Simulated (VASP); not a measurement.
Write the native input for VASP 6.6.1 that does the following.

* Task: relaxation of cell and atoms
* Functional: r2SCAN
* Potentials or basis: VASP PAW PBE potentials, release 64 (Si, C)
* Cutoff: 600 eV
* k mesh: 12 × 12 × 2
* Occupations: fermi-dirac, width 0.02 eV
* Spin: no spin polarisation
* Dipole correction: no
* Further INCAR settings: ALGO = Normal; EDIFF = 1e-06; IBRION = 2; EDIFFG = -0.005; NSW = 80; ISIF = 3

Crystal: SiC.

```
CELL_PARAMETERS angstrom
3.09500 0.00000 0.00000
-1.54750 2.68035 0.00000
0.00000 0.00000 15.18644
ATOMIC_POSITIONS crystal
Si 0.00000 0.00000 0.12504
Si 0.00000 0.00000 0.62504
Si 0.33333 0.66667 0.29182
Si 0.66667 0.33333 0.79182
Si 0.33333 0.66667 0.95831
Si 0.66667 0.33333 0.45831
C 0.00000 0.00000 0.99969
C 0.00000 0.00000 0.49969
C 0.33333 0.66667 0.16683
C 0.66667 0.33333 0.66683
C 0.33333 0.66667 0.83332
C 0.66667 0.33333 0.33332
```

One way to write it, as run:

POSCAR

```
SiC
1.0
    3.0949980798      0.0000000000      0.0000000000
   -1.5474990399      2.6803469618      0.0000000000
    0.0000000000      0.0000000000     15.1864402053
Si C
6 6
Direct
    0.0000000000      0.0000000000      0.1250399229
    0.0000000000      0.0000000000      0.6250399229
    0.3333333333      0.6666666667      0.2918177964
    0.6666666667      0.3333333333      0.7918177964
    0.3333333333      0.6666666667      0.9583095055
    0.6666666667      0.3333333333      0.4583095055
    0.0000000000      0.0000000000     -0.0003123160
    0.0000000000      0.0000000000      0.4996876840
    0.3333333333      0.6666666667      0.1668296848
    0.6666666667      0.3333333333      0.6668296848
    0.3333333333      0.6666666667      0.8333154064
    0.6666666667      0.3333333333      0.3333154064
```

INCAR.step1

```
  PREC = Accurate
  ENCUT = 600
  ISMEAR = -1
  SIGMA = 0.02
  LREAL = F
  LASPH = T
  NELM = 60
  GGA = PE
  ALGO = Normal
  EDIFF = 1E-4
  LWAVE = T
  LCHARG = F
  KPAR = 2
```

INCAR.step2

```
  PREC = Accurate
  ENCUT = 600
  EDIFF = 1E-6
  ISMEAR = -1
  SIGMA = 0.02
  LREAL = F
  LASPH = T
  NELM = 60
  ALGO = Normal
  ISIF = 3
  LWAVE = F
  LCHARG = F
  METAGGA = R2SCAN
  LMIXTAU = T
  IBRION = 2
  NSW = 80
  EDIFFG = -0.005
  ISTART = 1
  KPAR = 2
```

KPOINTS

```
Automatic mesh
0
Gamma
  12 12 2
```

Potentials or basis: VASP PAW PBE potentials, release 64 (Si, C).

The run is started by

```bash
$ cat potpaw_PBE.64/Si/POTCAR potpaw_PBE.64/C/POTCAR > POTCAR
$ cp INCAR.step1 INCAR
$ mpirun -np 2 vasp_std > vasp.out
$ cp INCAR.step2 INCAR
$ mpirun -np 2 vasp_std > vasp.out
```

It gave:

The relaxed volume is 10.32 Å³/atom. The relaxed cell is a = 3.077 Å, b = 3.077 Å, c = 15.099 Å, α = 90.00°, β = 90.00°, γ = 120.00°, the space group after relaxing (to 0.1 Å) is P6_3mc (No. 186) and the energy gained by relaxing is 2.2 meV/atom. The ionic steps are 6. The pressure after relaxing is 0.0 GPa and the band gap on the k mesh is 2.40 eV (least direct gap 3.56 eV).

Caveat: the PAW data sets were made with another functional, which shifts forces and pressure a little.

It took 17 min on 2 MPI ranks on AMD EPYC 9R45 96-Core Processor (Zen 5) (shared host), peak memory 0.39 GiB a rank.
